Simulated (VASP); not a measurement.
# Cd3SeS2 (P3m1) in VASP: single point with PBE

Aim: the single point of Cd3SeS2 with PBE.

Everything below comes from runs of VASP 6.6.1. Logs are shortened: lines on timing, memory, paths and dates and some standing lists are left out, and cuts for length are marked.

### Step 1. The cell of the first run

It takes space group P3m1 (No. 156, trigonal). The conventional cell has a = 4.284 Å, b = 4.284 Å, c = 10.365 Å, α = 90.00°, β = 90.00°, γ = 120.00°. Cd (site symmetry 3m) has 4 S at 2.56 to 2.60 Å within 3.4 Å. Within 3.4 Å of Cd (site symmetry 3m) lie 3 S at 2.60 Å and 1 Se at 2.68 Å. Cd (site symmetry 3m) has 1 S at 2.56 Å and 3 Se at 2.66 Å within 3.4 Å. Se (site symmetry 3m) has 4 Cd at 2.66 to 2.68 Å within 3.5 Å. S (site symmetry 3m) has 4 Cd at 2.56 to 2.60 Å within 3.4 Å. Within 3.4 Å of S (site symmetry 3m) lie 4 Cd at 2.56 to 2.60 Å.

### Step 2. Single point, PBE

Contents of INCAR:

```
PREC     = Accurate       # precision mode
ENCUT    = 500            # plane-wave cutoff, eV
EDIFF    = 1E-6           # SCF threshold, eV
ISMEAR   = 0              # smearing method
SIGMA    = 0.1            # smearing width, eV
LREAL    = False          # projectors in reciprocal space
LASPH    = True           # aspherical terms in the spheres
NELM     = 120            # most SCF steps
ALGO     = Normal         # electronic algorithm
ISIF     = 2              # what is computed and relaxed
LWAVE    = False          # write WAVECAR
LCHARG   = False          # write CHGCAR
GGA      = PE             # functional
NBANDS   = 36             # bands
GGA_COMPAT= False
```

Contents of KPOINTS:

```
Automatic mesh
0
Gamma
  6 6 2
```

Contents of POSCAR:

```
Cd3SeS2
1.0
    4.2839220358      0.0000000000      0.0000000000
   -2.1419610179      3.7099853108      0.0000000000
    0.0000000000      0.0000000000     10.3650571427
Cd Se S
3 1 2
Direct
    0.6666666667      0.3333333333      0.6661535366
    0.0000000000      0.0000000000      0.9903666693
    0.3333333333      0.6666666667      0.3423946733
    0.0000000000      0.0000000000      0.2486051670
    0.6666666667      0.3333333333      0.9134588495
    0.3333333333      0.6666666667      0.5890211043
```

Potentials or basis: VASP PAW PBE potentials, release 64 (Cd, Se, S).

Run with:

```bash
$ cat potpaw_PBE.64/Cd/POTCAR potpaw_PBE.64/Se/POTCAR potpaw_PBE.64/S/POTCAR > POTCAR
$ mpirun -np 1 vasp_std > vasp.out
```

OUTCAR:

```text
PREC = Accurate
   ENCUT = 500
   EDIFF = 1E-6
   ISMEAR = 0
   LREAL = False
   LASPH = True
   NELM = 120
   ISIF = 2
   GGA = PE

 ion  position               nearest neighbor table
   1  0.667  0.333  0.666-   5 2.56   6 2.60   6 2.60   6 2.60
   2  0.000  0.000  0.990-   5 2.60   5 2.60   5 2.60   4 2.68
   3  0.333  0.667  0.342-   6 2.56   4 2.66   4 2.66   4 2.66
   4  0.000  0.000  0.249-   3 2.66   3 2.66   3 2.66   2 2.68
   5  0.667  0.333  0.913-   1 2.56   2 2.60   2 2.60   2 2.60
   6  0.333  0.667  0.589-   3 2.56   1 2.60   1 2.60   1 2.60

  LATTYP: Found a hexagonal cell.
 ALAT       =     4.2839220358
 C/A-ratio  =     2.4195251585

  Lattice vectors:

 A1 = (   4.2839220358,   0.0000000000,   0.0000000000)
 A2 = (  -2.1419610179,   3.7099853108,   0.0000000000)
 A3 = (   0.0000000000,   0.0000000000,  10.3650571427)

Analysis of symmetry for initial positions (statically):
=====================================================================
 Subroutine PRICEL returns:
 Original cell was already a primitive cell.

 Routine SETGRP: Setting up the symmetry group for a
 hexagonal supercell.

 Subroutine GETGRP returns: Found  6 space group operations
 (whereof  6 operations were pure point group operations)
 out of a pool of 24 trial point group operations.

The static configuration has the point symmetry C_3v.

Analysis of symmetry for dynamics (positions and initial velocities):
=====================================================================
 Subroutine PRICEL returns:
 Original cell was already a primitive cell.

 Routine SETGRP: Setting up the symmetry group for a
 hexagonal supercell.

 Subroutine GETGRP returns: Found  6 space group operations
 (whereof  6 operations were pure point group operations)
 out of a pool of 24 trial point group operations.

The dynamic configuration has the point symmetry C_3v.

 Subroutine INISYM returns: Found  6 space group operations
 (whereof  6 operations are pure point group operations),
 and found     1 'primitive' translations

----------------------------------------------------------------------------------------

                                     Primitive cell

  volume of cell :     164.7348

  direct lattice vectors                    reciprocal lattice vectors
     4.283922036  0.000000000  0.000000000     0.233430952  0.134771423  0.000000000
    -2.141961018  3.709985311  0.000000000     0.000000000  0.269542846  0.000000000
[... 85 lines left out ...]
   NSW    =      0    number of steps for IOM
   IBRION =     -1    ionic relax: 0-MD 1-quasi-New 2-CG
   NFREE  =      0    steps in history (QN), initial steepest desc. (CG)
   ISIF   =      2    stress and relaxation
   ISYM   =      2    0-nonsym 1-usesym 2-fastsym
   POTIM  = 0.5000    time-step for ionic-motion
   TEBEG  =    0.0;   TEEND  =   0.0 temperature during run
   PSTRESS=    0.0 pullay stress
   NELECT =      54.0000    total number of electrons
   NUPDOWN=      -1.0000    fix difference up-down
   EMIN   =  10.00;   EMAX   =-10.00  energy-range for DOS
   EFERMI =   0.00;   METHOD = LEGACY
   ISMEAR =     0;   SIGMA  =   0.10  broadening in eV -4-tet -1-fermi 0-gaus
   EFERMI_NEDOS =   21; number of points for ismear=-14 and -15
   IALGO  =     38    algorithm
   IMIX   =      4    mixing-type and parameters
     AMIX     =   0.40;   BMIX     =  1.00
     AMIX_MAG =   1.60;   BMIX_MAG =  1.00
  volume/ion in A,a.u.               =      27.46       185.28
  Fermi-wavevector in a.u.,A,eV,Ry     =   1.128784  2.133093 17.335916  1.274154
  Thomas-Fermi vector in A             =   2.265475
   LORBIT       =      0    0 simple, 1 ext, 2 COOP (PROOUT), +10 PAW based schemes
   GGA     = PE    functional components
   LHFCALC =     F    Hartree Fock is set to
   AEXX    =    0.0000 exact exchange contribution
   IVDW    =     0    specifies the selected vdW correction
   LEPSILON=     F    determine dielectric tensor
   LRPA    =     F    only Hartree local field effects (RPA)
 non-spin polarized calculation
 Gauss-broadening in eV      SIGMA  =   0.10
  energy-cutoff  :      500.00
  volume of cell :      164.73
 maximum number of plane-waves:      4206
 NGX is ok and might be reduce to    32

 number of electron      54.0000003 magnetization

 Free energy of the ion-electron system (eV)
  ---------------------------------------------------
  ext. energy  EPLUGINS =         0.00000000
  ---------------------------------------------------
  free energy    TOTEN  =       -17.74303830 eV

  energy without entropy =      -17.74303827  energy(sigma->0) =      -17.74303828

 E-fermi :   1.1977     XC(G=0):  -8.7908

 val. band max:        0.8584616630   @ k =   0.0000   0.0000   0.0000
 cond. band min:       1.5267086274   @ k =   0.0000   0.0000   0.0000
 fundamental gap:      0.6682469644
 Fermi energy:         1.1976888963

 k-point     1 :       0.0000    0.0000    0.0000
  band No.  band energies     occupation
      1     -11.3989      2.00000
      2     -11.1421      2.00000
      3     -11.1036      2.00000
      4      -6.9228      2.00000
      5      -6.9228      2.00000
      6      -6.9109      2.00000
[... 535 lines left out ...]
     35       7.4239      0.00000
     36       7.7079      0.00000

------------------------ aborting loop because EDIFF is reached ----------------------------------------

  FORCE on cell =-STRESS in cart. coord.  units (eV):
  Direction    XX          YY          ZZ          XY          YZ          ZX
  --------------------------------------------------------------------------------------
  -------------------------------------------------------------------------------------
  Total       -0.4554921     -0.4554921      0.4238291      0.0000000      0.0000000      0.0000000
  in kB       -4.4300233     -4.4300233      4.1220749      0.0000000      0.0000000      0.0000000
  external PRESSURE =      -1.5793239 kB  Pullay stress =       0.0000000 kB

 VOLUME and BASIS-vectors are now :
 -----------------------------------------------------------------------------
  energy-cutoff  :      500.00
  volume of cell :      164.73
      direct lattice vectors                 reciprocal lattice vectors
     4.283922036  0.000000000  0.000000000     0.233430952  0.134771423  0.000000000
    -2.141961018  3.709985311  0.000000000     0.000000000  0.269542846  0.000000000
     0.000000000  0.000000000 10.365057143     0.000000000  0.000000000  0.096478002

 POSITION                                       TOTAL-FORCE (eV/Angst)
 -----------------------------------------------------------------------------------
      2.14196      1.23666      6.90472         0.000000     -0.000000     -0.043036
      0.00000      0.00000     10.26521         0.000000     -0.000000     -0.017337
     -0.00000      2.47332      3.54894         0.000000     -0.000000     -0.041615
      0.00000      0.00000      2.57681         0.000000      0.000000      0.011555
      2.14196      1.23666      9.46805         0.000000     -0.000000      0.040701
     -0.00000      2.47332      6.10524        -0.000000      0.000000      0.049732
 -----------------------------------------------------------------------------------
    total drift:                                0.000000     -0.000000      0.000419

  FREE ENERGIE OF THE ION-ELECTRON SYSTEM (eV)
  ---------------------------------------------------
  free  energy   TOTEN  =       -17.7430382981 eV

  energy  without entropy=      -17.7430382664  energy(sigma->0) =      -17.74303828
```

OSZICAR:

```text
N       E                     dE             d eps       ncg     rms          rms(c)
DAV:   1     0.370656359519E+03    0.37066E+03   -0.25416E+04  1008   0.132E+03
DAV:   2     0.429098207107E+01   -0.36637E+03   -0.35572E+03  1092   0.334E+02
DAV:   3    -0.189780995560E+02   -0.23269E+02   -0.23119E+02  1184   0.820E+01
DAV:   4    -0.192503930110E+02   -0.27229E+00   -0.27200E+00  1164   0.858E+00
DAV:   5    -0.192544087700E+02   -0.40158E-02   -0.40155E-02  1184   0.104E+00    0.115E+01
DAV:   6    -0.177764097364E+02    0.14780E+01   -0.29442E+00  1248   0.137E+01    0.916E+00
DAV:   7    -0.177508540961E+02    0.25556E-01   -0.10773E+00  1108   0.459E+00    0.401E+00
DAV:   8    -0.177436034047E+02    0.72507E-02   -0.13320E-01  1172   0.295E+00    0.604E-01
DAV:   9    -0.177424564698E+02    0.11469E-02   -0.23120E-02  1168   0.142E+00    0.165E-01
DAV:  10    -0.177426992205E+02   -0.24275E-03   -0.16620E-03  1112   0.339E-01    0.116E-01
DAV:  11    -0.177429674582E+02   -0.26824E-03   -0.35655E-04  1136   0.932E-02    0.489E-02
DAV:  12    -0.177430272279E+02   -0.59770E-04   -0.94504E-05  1120   0.575E-02    0.122E-02
DAV:  13    -0.177430365706E+02   -0.93427E-05   -0.15764E-05  1184   0.299E-02    0.695E-03
DAV:  14    -0.177430380758E+02   -0.15052E-05   -0.41477E-06   924   0.143E-02    0.394E-03
DAV:  15    -0.177430382981E+02   -0.22229E-06   -0.56799E-07   880   0.430E-03
   1 F= -.17743038E+02 E0= -.17743038E+02  d E =-.316586E-07
```

stdout:

```text
POSCAR found type information on POSCAR CdSeS
 POSCAR found :  3 types and       6 ions
 scaLAPACK will be used
 LDA part: xc-table for (Slater+PW92), standard interpolation
 POSCAR, INCAR and KPOINTS ok, starting setup
 FFT: planning ... GRIDC
 FFT: planning ... GRID_SOFT
 FFT: planning ... GRID
 WAVECAR not read
 entering main loop
```

Wall time 81 s (1 thread of Intel Xeon 8481C, shared host); peak memory 0.3 GiB.

What came out:

```
Free energy            : -17.7430 eV
Pressure               : -0.2 GPa
Largest force          : 0.050 eV/Å
Band gap on the k mesh : 0.67 eV
```

Forces on the atoms (eV/Å):
```
Cd   0.000  0.000 -0.043
Cd   0.000  0.000 -0.017
Cd   0.000  0.000 -0.042
Se   0.000  0.000  0.012
S    0.000  0.000  0.041
S    0.000  0.000  0.050
```

Caveat: semilocal functionals underestimate gaps, and a narrow one can read as zero.
